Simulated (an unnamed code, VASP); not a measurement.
SrO2: VASP beside the unnamed code

```xyz
3
Lattice="3.8374 0.0000 0.0000 -1.9187 3.3233 0.0000 0.0000 0.0000 3.3962" Properties=species:S:1:pos:R:3 pbc="T T T"
Sr    0.0000    0.0000    1.6981
O     0.0000    2.2155    3.1236
O     1.9187    1.1078    0.2727
```

Alike in both runs: functional PBE; k mesh 12 × 12 × 14; occupations gaussian, width 0.1 eV; collinear spin.

The unnamed code relaxed the structure, and its values are those at the end. VASP's run is a single point on that final structure, the one shown.

|  | VASP | unnamed code |
| --- | --- | --- |
| version | VASP 6.6.1 | unnamed code |
| potentials or method | VASP PAW PBE potentials, release 64 (Sr_sv, O), cutoff 520 eV | scalar-relativistic, plane waves, PAW |
| valence electrons in the cell | 22 | 22 |

```tsv
	VASP	unnamed code	unnamed code less VASP
gap on the k mesh at the Fermi level (eV)	none	none	-
pressure (GPa)	0.3	0.0	-0.29
rms of the force components (eV/Å)	0.010	0.000	-0.0092
net moment per atom (μB)	0.67	0.67	0.000
size of the moment on the site where the two differ most (μB)	0.85	0.96	+0.105
```

Site moments also hang on the region over which each program counts them. A gap of «none» marks a metal or a gap that the smearing closes. The functional is the same, so the differences come from potentials, cutoffs and numerics.

Time and hardware:

|  | VASP | unnamed code |
| --- | --- | --- |
| wall time | not given | 118 s |
| run on | 1 core | 1 thread |
| processor | AMD EPYC 9R45 (Zen 5) | Intel Xeon Platinum 8488C (Sapphire Rapids) |
| launch command | `mpirun -np 1 vasp_std > vasp.out` | `dft run input.yaml --threads 1 --pin off --max-ram 2048MiB --backend cpu --events-out ev --progress --plain --runs-dir out` |

Each run was timed once on a host shared with other jobs, which can slow it. The unnamed code's time covers its whole relaxation, of 6 steps. The unnamed code was a development build.
